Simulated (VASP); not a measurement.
Write the native input for VASP 6.6.1 that does the following.

| Item | Value |
| --- | --- |
| Task | single point |
| Functional | PBE |
| Potentials or basis | VASP PAW PBE potentials, release 64 (Al, Ni) |
| Cutoff | 520 eV |
| k mesh | 16 × 16 × 16 |
| Occupations | gaussian, width 0.15 eV |
| Spin | no spin polarisation |
| Dipole correction | no |
| Further INCAR settings | ALGO = Fast; EDIFF = 1e-06; NBANDS = 14 |

The structure of AlNi lies in POSCAR:

```
AlNi
1.0
    2.1107312062     -2.1106962774      0.0000000000
    2.1107312062      2.1106962774      0.0000000000
    0.0000000000      0.0000000000      2.6684000000
Al Ni
1 1
Direct
    0.0000000000      0.0000000000      0.0000000000
    0.5000000000      0.5000000000      0.5000000000
```

One way to write it, as run:

INCAR

```
PREC = Accurate ; ENCUT = 520
EDIFF = 1E-6 ; ISMEAR = 0
SIGMA = 0.15 ; LREAL = False
LASPH = True ; NELM = 80
ALGO = Fast ; ISIF = 2
LWAVE = False ; LCHARG = False
GGA = PE ; NBANDS = 14
```

KPOINTS

```
regular mesh
0
Gamma
  16 16 16
```

Potentials or basis: VASP PAW PBE potentials, release 64 (Al, Ni).

Command:

```sh
$ cat potpaw_PBE.64/Al/POTCAR potpaw_PBE.64/Ni/POTCAR > POTCAR
$ mpirun -np 1 vasp_std > vasp.out
```

Results of the run:

* Pressure: 3.8 GPa
* Band gap on the k mesh: zero (an odd number of electrons rules out a gap without spin polarisation)

Caveat: the stress differs along the axes, from -0 to 12 GPa.

It took 66 s on 1 thread of Intel(R) Xeon(R) 6975P-C (Granite Rapids), with other jobs on the host, peak memory 0.32 GiB.
